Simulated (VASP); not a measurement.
Crystal: Nb.

```xyz
1
Lattice="-1.6640 1.6640 1.6640 1.6640 -1.6640 1.6640 1.6640 1.6640 -1.6640" Properties=species:S:1:pos:R:3 pbc="T T T"
Nb    0.0000    0.0000    0.0000
```

- Program: VASP 6.6.1
- Task: relaxation of cell and atoms
- Functional: LDA
- Potentials or basis: VASP PAW LDA potentials, release 64 (Nb_sv)
- Cutoff: 500 eV
- k mesh: 8 × 8 × 8
- Occupations: gaussian, width 0.1 eV
- Spin: no spin polarisation

At the start: pressure -12.0 GPa; volume 18.43 Å³/atom.

Problem. How do energy, volume and symmetry change on relaxing?

Solution. Over 4 steps the energy falls by 48.6 meV/atom and the volume is 17.21 Å³/atom (-6.6 %); space group Im-3m (No. 229, to 0.1 Å) before and after.

The path:
```tsv
step	energy change (eV)	largest force (eV/Å)	pressure (GPa)	volume (Å³)
1	0.0000	0.0000	-12.02	18.43
2	0.1752	0.0000	36.13	14.98
3	-0.0484	0.0000	-0.62	17.26
4	-0.0486	0.0000	-0.09	17.21
```

Final structure:
```yaml
crystal:
  lattice:
    - [-1.62650, 1.62650, 1.62650]
    - [1.62650, -1.62650, 1.62650]
    - [1.62650, 1.62650, -1.62650]
  atoms:
    - { symbol: Nb, position: [0.00000, 0.00000, 0.00000] }
```

Run time: the LDA cell relaxation behind this took 12 s (wall time) on one MPI rank of Intel Xeon (Emerald Rapids). The command was `mpirun -np 1 vasp_std > vasp.out`. The host was shared with other jobs, which can slow a run.
